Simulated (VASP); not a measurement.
A run of VASP 6.6.1 is set up as follows.

File POSCAR:

```
TiO2
1.0
   -1.9076649652      1.9076649652      4.8391900960
    1.9076649652     -1.9076649652      4.8391900960
    1.9076649652      1.9076649652     -4.8391900960
Ti O
2 4
Direct
    0.0000000000      0.0000000000      0.0000000000
    0.7500000000      0.2500000000      0.5000000000
    0.2072814075      0.2072814075      0.0000000000
    0.9572814075      0.4572814075      0.5000000000
    0.5427185925      0.0427185925      0.5000000000
    0.7927185925      0.7927185925      0.0000000000
```

File INCAR.step1:

```
SYSTEM = TiO2
PREC = Accurate
ENCUT = 600
ISMEAR = 0
SIGMA = 0.02
LREAL = .False.
LASPH = .True.
NELM = 100
GGA = PE
ALGO = Normal
EDIFF = 1E-4
LWAVE = .True.
LCHARG = .False.
```

File INCAR.step2:

```
SYSTEM = TiO2
PREC = Accurate
ENCUT = 600
EDIFF = 1E-7
ISMEAR = 0
SIGMA = 0.02
LREAL = .False.
LASPH = .True.
NELM = 100
ALGO = Normal
ISIF = 4
LWAVE = .False.
LCHARG = .False.
METAGGA = R2SCAN
LMIXTAU = .True.
IBRION = 2
NSW = 50
EDIFFG = -0.01
ISTART = 1
```

The input KPOINTS:

```
Automatic mesh
0
Gamma
  8 8 8
  0 0 0
```

Potentials or basis: VASP PAW PBE potentials, release 64 (Ti_sv, O).

Run with:

```bash
$ cat potpaw_PBE.64/Ti_sv/POTCAR potpaw_PBE.64/O/POTCAR > POTCAR
$ cp INCAR.step1 INCAR
$ mpirun -np 1 vasp_std > vasp.out
$ cp INCAR.step2 INCAR
$ mpirun -np 1 vasp_std > vasp.out
```

**Question.** What does it give for the band gap on the k mesh?

**Answer.** 2.57 eV (least direct gap 2.84 eV).

Final structure:
```
Ti O
1.0
    -1.90197    1.90197    4.86821
     1.90197   -1.90197    4.86821
     1.90197    1.90197   -4.86821
Ti O
2 4
Direct
  0.00000 0.00000 0.00000
  0.75000 0.25000 0.50000
  0.20558 0.20558 0.00000
  0.95558 0.45558 0.50000
  0.54442 0.04442 0.50000
  0.79442 0.79442 0.00000
```

 A k mesh can miss the band edges.

Time and hardware: the r2SCAN cell relaxation behind this (6 atoms in its input) needed 1.9 h of wall time on one MPI rank of virtual AMD Turin. The host was shared with other jobs.
